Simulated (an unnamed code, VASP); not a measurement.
**Two plane-wave programs on Cd2SeO**

POSCAR

```
Cd2SeO
1.0
    3.7295265267      0.0000000000      0.0000000000
    0.0000000000      3.7295265267      0.0000000000
    0.0000000000      0.0000000000      5.1095514145
O Cd Se
1 2 1
Direct
    0.0000000000      0.0000000000      0.0000000000
    0.0000000000      0.0000000000      0.5000000000
    0.5000000000      0.5000000000      0.0000000000
    0.5000000000      0.5000000000      0.5000000000
```

File INCAR.step1:

```
PREC = Accurate
ENCUT = 520
ISMEAR = -1
SIGMA = 0.02
LREAL = F
LASPH = T
NELM = 100
NBANDS = 26
GGA = PE
ALGO = Normal
EDIFF = 1E-4
LWAVE = T
LCHARG = F
```

File INCAR.step2:

```
PREC = Accurate
ENCUT = 520
EDIFF = 1E-6
ISMEAR = -1
SIGMA = 0.02
LREAL = F
LASPH = T
NELM = 100
ALGO = Normal
ISIF = 2
LWAVE = F
LCHARG = F
METAGGA = R2SCAN
LMIXTAU = T
NBANDS = 26
ISTART = 1
```

Contents of KPOINTS:

```
Automatic mesh
0
Gamma
  6 6 4
```

Input for the unnamed code:

```yaml
crystal:
  lattice:
    - [3.7295265267, 0.0, 0.0]
    - [0.0, 3.7295265267, 0.0]
    - [0.0, 0.0, 5.1095514145]
  atoms:
    - { symbol: O, position: [0.0, 0.0, 0.0] }
    - { symbol: Cd, position: [0.0, 0.0, 0.5] }
    - { symbol: Se, position: [0.5, 0.5, 0.5] }
    - { symbol: Cd, position: [0.5, 0.5, 0.0] }
kpoints:
  mp_grid: { grid: [6, 6, 4] }
hamiltonian:
  xc: r2scan
scf:
  occupations: { method: fermi_dirac, width: 0.02 }
  n_extra_bands: 5
output:
  forces: true
  stress: true
  eigenvalues: true
```

Alike in both runs: task single point; functional r2SCAN; k mesh 6 × 6 × 4; occupations fermi-dirac, width 0.02 eV; no spin polarisation.

```csv
,VASP,unnamed code
version,VASP 6.6.1,unnamed code
potentials or method,"VASP PAW PBE potentials, release 64 (O, Cd, Se)","plane waves, PAW"
plane-wave cutoff (eV),520,500
valence electrons in the cell,36,62
```

VASP gave:

* pressure (GPa): 3.8

Q: Estimate the unnamed code's values.

A: Pressure (GPa): 3.0.

VASP's potentials were made for PBE, not for r2SCAN. VASP's potentials hold 36 valence electrons a cell and the unnamed code's 62, so a difference there can come from the potentials and not from the codes.

How long it took:

|  | unnamed code | VASP |
| --- | --- | --- |
| wall time | 6 s | not given |
| run on | 2 threads | 1 core |
| processor | Arm Neoverse V1 | Intel Xeon 6975P-C (Granite Rapids) |
| launch command | `dft run input.yaml --threads 2 --pin off --max-ram 2764MiB --backend cpu --events-out ev --progress --plain --runs-dir out` | `mpirun -np 1 vasp_std > vasp.out` |

Each run was timed once on a shared host, so it is rough. A time includes anything else that the run computed. The unnamed code was a development build.
